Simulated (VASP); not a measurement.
Wanted: the native input for a VASP 6.6.1 run.

* Task: single point
* Functional: PBEsol
* Potentials or basis: VASP PAW PBE potentials, release 64 (Co, Si)
* Cutoff: 520 eV
* k mesh: 10 × 10 × 8
* Occupations: gaussian, width 0.1 eV
* Spin: no spin polarisation
* Dipole correction: no
* Further INCAR settings: ALGO = Normal; EDIFF = 1e-06; NBANDS = 26

The structure of CoSi2 lies in POSCAR:

```
CoSi2
1.0
    2.5765663423      2.5765663423      0.0000000000
   -2.5765663423      2.5765663423      0.0000000000
    0.0000000000      0.0000000000      5.4081330650
Co Si
2 4
Direct
    0.0000000000      0.0000000000      0.0000000000
    0.5000000000      0.5000000000      0.5000000000
    0.0000000000      0.5000000000      0.7500000000
    0.5000000000      0.0000000000      0.7500000000
    0.5000000000      0.0000000000      0.2500000000
    0.0000000000      0.5000000000      0.2500000000
```

This cell differs from its parent crystal: biaxial strain in the a-b plane: -3.0 %.

One way to write it, as run:

INCAR

```
PREC = Accurate
ENCUT = 520
EDIFF = 1E-6
ISMEAR = 0
SIGMA = 0.1
LREAL = False
LASPH = True
NELM = 80
ALGO = Normal
ISIF = 2
LWAVE = False
LCHARG = False
GGA = PS
NBANDS = 26
```

KPOINTS

```
regular mesh
0
Gamma
  10 10 8
```

Potentials or basis: VASP PAW PBE potentials, release 64 (Co, Si).

Launch:

```bash
$ cat potpaw_PBE.64/Co/POTCAR potpaw_PBE.64/Si/POTCAR > POTCAR
$ mpirun -np 1 vasp_std > vasp.out
```

Results of the run:

```json
{
  "Pressure": "9.5 GPa",
  "Band gap on the k mesh": "zero (bands 17 and 18 overlap by 3.74 eV)"
}
```

Caveat: the cell differs from its parent crystal (biaxial strain in the a-b plane: -3.0 %); the cell stands under pressure; the PAW data sets were made with another functional, which shifts forces and pressure a little; the run has no spin polarisation.

Run time: 2.3 min on 1 thread of Intel(R) Xeon(R) Platinum 8488C (Sapphire Rapids), on a shared host, peak memory 0.28 GiB.
